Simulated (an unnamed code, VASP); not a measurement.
# Two plane-wave programs on SiO2

```xyz
12
Lattice="0.0000 4.6987 7.3419 2.3472 0.0000 7.3419 2.3472 4.7314 0.0510" Properties=species:S:1:pos:R:3 pbc="T T T"
Si    3.5212    7.0844    8.3212
Si    2.3372    4.7159    4.6302
Si    2.3469    4.7033   10.0972
Si    3.5308    7.0718   13.7882
O     1.7604    5.8938    5.5383
O     1.7604    3.5281    9.1837
O     2.9340    5.8938    9.2092
O     2.9340    3.5445    5.5383
O     2.3606    1.7525    7.3626
O     2.3533    7.6797    7.3786
O     1.1675    4.1079    3.6980
O     1.1602    0.6051    3.6629
```

Change from the starting cell: shear of c along a, cell held, atoms relaxed: +1.5 %.

Alike in both runs: functional LDA; k mesh 6 × 6 × 6; occupations gaussian, width 0.02 eV; no spin polarisation.

The unnamed code relaxed the structure, and its values are those at the end. VASP's run is a single point on that final structure, the one shown.

|  | VASP | unnamed code |
| --- | --- | --- |
| version | VASP 6.6.1 | unnamed code |
| potentials or method | VASP PAW LDA potentials, release 64 (Si, O), cutoff 520 eV | scalar-relativistic, plane waves, PAW |
| valence electrons in the cell | 64 | 64 |

```csv
,VASP,unnamed code,unnamed code less VASP
gap on the k mesh at the Fermi level (eV),5.60,5.60,-0.002
least direct gap on the mesh (eV),5.60,5.60,-0.002
pressure (GPa),0.6,0.0,-0.60
rms of the force components (eV/Å),0.017,0.002,-0.0159
```

LDA's correlation is that of Perdew and Zunger in VASP and of Perdew and Wang (1992) in the unnamed code. The unnamed code's warnings: stress scf threshold loose.

Run times:

|  | unnamed code | VASP |
| --- | --- | --- |
| wall time | 55 s | not given |
| run on | 2 threads | 1 core |
| processor | virtual AMD Turin (Zen 5) | virtual AMD Turin |
| launch command | `dft run input.yaml --threads 2 --pin off --max-ram 5120MiB --backend cpu --events-out ev --progress --plain --runs-dir out` | `mpirun -np 1 vasp_std > vasp.out` |

Each time is that of a single run on a shared host, so it is rough. The unnamed code's time covers its whole relaxation, of 4 steps. The unnamed code was a development build. These times show the scale of the cost.
